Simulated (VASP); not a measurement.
A run of VASP 6.6.1 is set up as follows.

Contents of INCAR:

```
PREC = Accurate
ENCUT = 500
EDIFF = 1E-8
ISMEAR = 0
SIGMA = 0.01
LREAL = False
LASPH = True
NELM = 120
ALGO = Normal
ISIF = 2
LWAVE = False
LCHARG = True
GGA = PE
NBANDS = 16
IBRION = 8
NSW = 1
LEPSILON = True
GGA_COMPAT = False
```

The input KPOINTS:

```
Automatic mesh
0
Gamma
  7 7 7
```

File POSCAR:

```
GaP
1.0
    0.0000000000      2.7258120000      2.7258120000
    2.7258120000      0.0000000000      2.7258120000
    2.7258120000      2.7258120000      0.0000000000
Ga P
1 1
Direct
    0.0000000000      0.0000000000      0.0000000000
    0.2500000000      0.2500000000      0.2500000000
```

Potentials or basis: VASP PAW PBE potentials, release 64 (Ga_d, P).

The run is started by

```sh
$ cat potpaw_PBE.64/Ga_d/POTCAR potpaw_PBE.64/P/POTCAR > POTCAR
$ mpirun -np 1 vasp_std > vasp.out
```

Problem. Predict the electronic dielectric tensor (diagonal).

Solution. 11.79.

Problem. Estimate the Born charges (mean of the diagonal).

Solution. Ga +2.27; P -2.27 e.

Problem. Predict the highest phonon frequency at Γ, LO-TO splitting left out.

Solution. 357 cm⁻¹.

Born effective charge tensors (e):
atom 1, Ga
```
2.27 0.00 0.00
0.00 2.27 0.00
0.00 0.00 2.27
```
atom 2, P
```
-2.27  0.00  0.00
 0.00 -2.27  0.00
 0.00  0.00 -2.27
```

Caveat: the cell stands under pressure or tension, which shifts response properties.

The PBE phonon run behind this took 11 min on one MPI rank of Intel Xeon 8481C. The host was shared with other jobs.
